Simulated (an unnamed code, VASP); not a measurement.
# Ge: VASP beside the unnamed code

```
Ge
1.0
     0.00000    2.89949    2.68733
     2.89949    0.00000    2.68733
     2.89949    2.89949    0.00000
Ge
2
Direct
  0.50000 0.50000 0.50000
  0.75000 0.75000 0.75000
```

Change from the starting cell: strain +0.025 along x and y, -0.050 along z, atoms carried along.

Alike in both runs: task single point; functional r2SCAN; k mesh 10 × 10 × 10; occupations gaussian, width 0.05 eV; no spin polarisation.

|  | VASP | unnamed code |
| --- | --- | --- |
| version | VASP 6.6.1 | unnamed code |
| potentials or method | VASP PAW PBE potentials, release 64 (Ge_d) | scalar-relativistic, plane waves, PAW |
| plane-wave cutoff (eV) | 520 | 500 |
| valence electrons in the cell | 28 | 28 |

```csv
,VASP,unnamed code,unnamed code less VASP
gap on the k mesh at the Fermi level (eV),none,none,-
pressure (GPa),0.8,0.7,-0.08
"traceless stress, the component that is largest in VASP (GPa)",3.55,3.59,+0.038
```

VASP's potentials were made for PBE, not for r2SCAN. A gap of «none» marks a metal or a gap that the smearing closes.

Run times:

|  | VASP | unnamed code |
| --- | --- | --- |
| wall time | not given | 4.8 s |
| run on | 1 core | 1 thread |
| processor | Intel Xeon Platinum 8259CL (Skylake/Cascade Lake) | Intel Xeon 6975P-C (Granite Rapids) |
| launch command | `mpirun -np 1 vasp_std > vasp.out` | `dft run input.yaml --threads 1 --pin off --max-ram 2560MiB --backend cpu --events-out ev --progress --plain --runs-dir out` |

Each time is that of a single run on a host shared with other jobs, which can slow it. A time includes anything else that the run computed. The unnamed code was a development build. These times show the scale of the cost.
